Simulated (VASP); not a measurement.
# ZnSnN2 (P3m1) in VASP: further runs

Runs on ZnSnN2. Level: PBE. Tasks: single point.

Program: VASP 6.6.1. These are calculated values, not measurements. Logs are shortened: lines on timing, memory, paths and dates and some standing lists are left out, and cuts for length are marked.

## Step 1: The cell of the first run

Symmetry: P3m1, No. 156, trigonal system. Conventional cell: a = 3.388 Å, b = 3.388 Å, c = 5.465 Å, α = 90.00°, β = 90.00°, γ = 120.00°. Zn (site symmetry 3m) has 4 N at 2.03 to 2.10 Å within 2.7 Å. Sn (site symmetry 3m) has 4 N at 2.02 to 2.11 Å within 2.7 Å. N (site symmetry 3m) has 1 Zn at 2.10 Å and 3 Sn at 2.11 Å within 2.8 Å. N (site symmetry 3m) has 1 Sn at 2.02 Å and 3 Zn at 2.03 Å within 2.7 Å.

## Step 2: Single point, PBE

The input, INCAR:

```
ALGO     = Normal         # electronic algorithm
EDIFF    = 1E-6           # SCF threshold, eV
ENCUT    = 600            # plane-wave cutoff, eV
GGA      = PE             # functional
GGA_COMPAT= False        
ISIF     = 2              # what is computed and relaxed
ISMEAR   = -1             # smearing method
LASPH    = True           # aspherical terms in the spheres
LCHARG   = True           # write CHGCAR
LELF     = True           # ELF
LREAL    = False          # projectors in reciprocal space
LVHAR    = True         
LWAVE    = False          # write WAVECAR
NBANDS   = 26             # bands
NELM     = 120            # most SCF steps
PREC     = Accurate       # precision mode
SIGMA    = 0.02           # smearing width, eV
```

The input, KPOINTS:

```
k-points
0
Gamma
  3 3 3
```

The input, POSCAR:

```
ZnSnN2
1.0
    3.3884683693      0.0000000000      0.0000000000
   -1.6942341847      2.9344996877      0.0000000000
    0.0000000000      0.0000000000      5.4645745202
Zn Sn N
1 1 2
Direct
    0.3333333333      0.6666666667     -0.0157691458
    0.6666666667      0.3333333333      0.5141018759
    0.3333333333      0.6666666667      0.3685336929
    0.6666666667      0.3333333333      0.8831335770
```

Potentials or basis: VASP PAW PBE potentials, release 64 (Zn, Sn_d, N).

Command:

```sh
$ cat potpaw_PBE.64/Zn/POTCAR potpaw_PBE.64/Sn_d/POTCAR potpaw_PBE.64/N/POTCAR > POTCAR
$ mpirun -np 1 vasp_std > vasp.out
```

OUTCAR:

```text
EDIFF = 1E-6
   ENCUT = 600
   GGA = PE
   ISIF = 2
   ISMEAR = -1
   LASPH = True
   LREAL = False
   NELM = 120
   PREC = Accurate

 ion  position               nearest neighbor table
   1  0.333  0.667  0.984-   4 2.03   4 2.03   4 2.03   3 2.10   2 3.23   2 3.23   2 3.23
   2  0.667  0.333  0.514-   4 2.02   3 2.11   3 2.11   3 2.11   1 3.23   1 3.23   1 3.23
   3  0.333  0.667  0.369-   1 2.10   2 2.11   2 2.11   2 2.11
   4  0.667  0.333  0.883-   2 2.02   1 2.03   1 2.03   1 2.03

  LATTYP: Found a hexagonal cell.
 ALAT       =     3.3884683693
 C/A-ratio  =     1.6126975154

  Lattice vectors:

 A1 = (   3.3884683693,   0.0000000000,   0.0000000000)
 A2 = (  -1.6942341847,   2.9344996877,   0.0000000000)
 A3 = (   0.0000000000,   0.0000000000,   5.4645745202)

Analysis of symmetry for initial positions (statically):
=====================================================================
 Subroutine PRICEL returns:
 Original cell was already a primitive cell.

 Routine SETGRP: Setting up the symmetry group for a
 hexagonal supercell.

 Subroutine GETGRP returns: Found  6 space group operations
 (whereof  6 operations were pure point group operations)
 out of a pool of 24 trial point group operations.

The static configuration has the point symmetry C_3v.

Analysis of symmetry for dynamics (positions and initial velocities):
=====================================================================
 Subroutine PRICEL returns:
 Original cell was already a primitive cell.

 Routine SETGRP: Setting up the symmetry group for a
 hexagonal supercell.

 Subroutine GETGRP returns: Found  6 space group operations
 (whereof  6 operations were pure point group operations)
 out of a pool of 24 trial point group operations.

The dynamic configuration has the point symmetry C_3v.

 Subroutine INISYM returns: Found  6 space group operations
 (whereof  6 operations are pure point group operations),
 and found     1 'primitive' translations

----------------------------------------------------------------------------------------

                                     Primitive cell

  volume of cell :      54.3368
[... 68 lines left out ...]
   ICHARG =      2    charge: 1-file 2-atom 10-const
   ISPIN  =      1    spin polarized calculation?
   LNONCOLLINEAR =      F non collinear calculations
   LSORBIT =      F    spin-orbit coupling
   LASPH  =      T    aspherical Exc in radial PAW
   ENCUT  =  600.0 eV  44.10 Ry    6.64 a.u.   6.77  6.77 10.91*2*pi/ulx,y,z
   NELM   =    120;   NELMIN=  2; NELMDL= -5     # of ELM steps
   EDIFF  = 0.1E-05   stopping-criterion for ELM
   LREAL  =      F    real-space projection
   EDIFFG = 0.1E-04   stopping-criterion for IOM
   NSW    =      0    number of steps for IOM
   IBRION =     -1    ionic relax: 0-MD 1-quasi-New 2-CG
   NFREE  =      0    steps in history (QN), initial steepest desc. (CG)
   ISIF   =      2    stress and relaxation
   ISYM   =      2    0-nonsym 1-usesym 2-fastsym
   POTIM  = 0.5000    time-step for ionic-motion
   TEBEG  =    0.0;   TEEND  =   0.0 temperature during run
   PSTRESS=    0.0 pullay stress
   NELECT =      36.0000    total number of electrons
   NUPDOWN=      -1.0000    fix difference up-down
   EMIN   =  10.00;   EMAX   =-10.00  energy-range for DOS
   EFERMI =   0.00;   METHOD = LEGACY
   ISMEAR =    -1;   SIGMA  =   0.02  broadening in eV -4-tet -1-fermi 0-gaus
   EFERMI_NEDOS =   21; number of points for ismear=-14 and -15
   IALGO  =     38    algorithm
   IMIX   =      4    mixing-type and parameters
     AMIX     =   0.40;   BMIX     =  1.00
     AMIX_MAG =   1.60;   BMIX_MAG =  1.00
  volume/ion in A,a.u.               =      13.58        91.67
  Fermi-wavevector in a.u.,A,eV,Ry     =   1.427177  2.696973 27.712796  2.036833
  Thomas-Fermi vector in A             =   2.547374
   LORBIT       =      0    0 simple, 1 ext, 2 COOP (PROOUT), +10 PAW based schemes
   GGA     = PE    functional components
   LHFCALC =     F    Hartree Fock is set to
   AEXX    =    0.0000 exact exchange contribution
   IVDW    =     0    specifies the selected vdW correction
   LEPSILON=     F    determine dielectric tensor
   LRPA    =     F    only Hartree local field effects (RPA)
 non-spin polarized calculation
  energy-cutoff  :      600.00
  volume of cell :       54.34
 maximum number of plane-waves:      1834
 NGX is ok and might be reduce to    28
   NGX = 13   NGY = 13   NGZ = 21

 number of electron      36.0000002 magnetization

 Free energy of the ion-electron system (eV)
  ---------------------------------------------------
  ext. energy  EPLUGINS =         0.00000000
  ---------------------------------------------------
  free energy    TOTEN  =       -20.75868870 eV

  energy without entropy =      -20.75623047  energy(sigma->0) =      -20.75745959

 E-fermi :   6.1172     XC(G=0): -11.0161

 val. band max:        6.1151352428   @ k =   0.0000   0.0000   0.0000
 cond. band min:       6.6190359368   @ k =   0.0000   0.0000   0.3333
 fundamental gap:      0.5039006940
 Fermi energy:         6.1171999532

 k-point     1 :       0.0000    0.0000    0.0000
  band No.  band energies     occupation
      1     -16.0155      2.00000
      2     -15.9490      2.00000
      3     -15.9490      2.00000
      4     -15.7099      2.00000
      5     -15.7099      2.00000
      6     -10.6331      2.00000
[... 192 lines left out ...]
     25      16.9257      0.00000
     26      17.0275      0.00000

------------------------ aborting loop because EDIFF is reached ----------------------------------------

  FORCE on cell =-STRESS in cart. coord.  units (eV):
  Direction    XX          YY          ZZ          XY          YZ          ZX
  --------------------------------------------------------------------------------------
  -------------------------------------------------------------------------------------
  Total        2.0315776      2.0315776      1.7739294     -0.0000000     -0.0000000     -0.0000000
  in kB       59.9032169     59.9032169     52.3061864     -0.0000000     -0.0000000     -0.0000000
  external PRESSURE =      57.3708734 kB  Pullay stress =       0.0000000 kB

 VOLUME and BASIS-vectors are now :
 -----------------------------------------------------------------------------
  energy-cutoff  :      600.00
  volume of cell :       54.34
      direct lattice vectors                 reciprocal lattice vectors
     3.388468369  0.000000000  0.000000000     0.295118588  0.170386796  0.000000000
    -1.694234185  2.934499688  0.000000000     0.000000000  0.340773592  0.000000000
     0.000000000  0.000000000  5.464574520     0.000000000  0.000000000  0.182996864

 POSITION                                       TOTAL-FORCE (eV/Angst)
 -----------------------------------------------------------------------------------
     -0.00000      1.95633      5.37840         0.000000      0.000000      0.098560
      1.69423      0.97817      2.80935        -0.000000      0.000000     -0.263053
     -0.00000      1.95633      2.01388        -0.000000     -0.000000     -0.151686
      1.69423      0.97817      4.82595        -0.000000     -0.000000      0.316179
 -----------------------------------------------------------------------------------
    total drift:                               -0.000003      0.000002      0.000118

  FREE ENERGIE OF THE ION-ELECTRON SYSTEM (eV)
  ---------------------------------------------------
  free  energy   TOTEN  =       -20.7586886979 eV

  energy  without entropy=      -20.7562304748  energy(sigma->0) =      -20.75745959
```

stdout:

```text
POSCAR found type information on POSCAR ZnSnN
 POSCAR found :  3 types and       4 ions
 scaLAPACK will be used
 LDA part: xc-table for (Slater+PW92), standard interpolation
 POSCAR, INCAR and KPOINTS ok, starting setup
 FFT: planning ... GRIDC
 FFT: planning ... GRID_SOFT
 FFT: planning ... GRID
 WAVECAR not read
 entering main loop
```

Wall time 18 s (1 thread of Intel Xeon (Emerald Rapids), shared host); peak memory 0.19 GiB.

Results:

```
Free energy            : -20.7587 eV
Pressure               : 5.7 GPa
Largest force          : 0.316 eV/Å
Band gap on the k mesh : zero (filled and empty bands touch)
```

Forces on the atoms (eV/Å):
```
Zn   0.000  0.000  0.099
Sn   0.000  0.000 -0.263
N    0.000  0.000 -0.152
N    0.000  0.000  0.316
```

Stress tensor (GPa, compression positive):
```
5.99 0.00 0.00
0.00 5.99 0.00
0.00 0.00 5.23
```

Caveat: the k points lie up to 0.71 Å⁻¹ apart; semilocal functionals underestimate gaps, and a narrow one can read as zero; spin-orbit coupling is left out, which moves the levels of the heavy elements.

[end of part 1 of 2]

The gap in the log of VASP goes by the Fermi energy; the results here count the filled bands.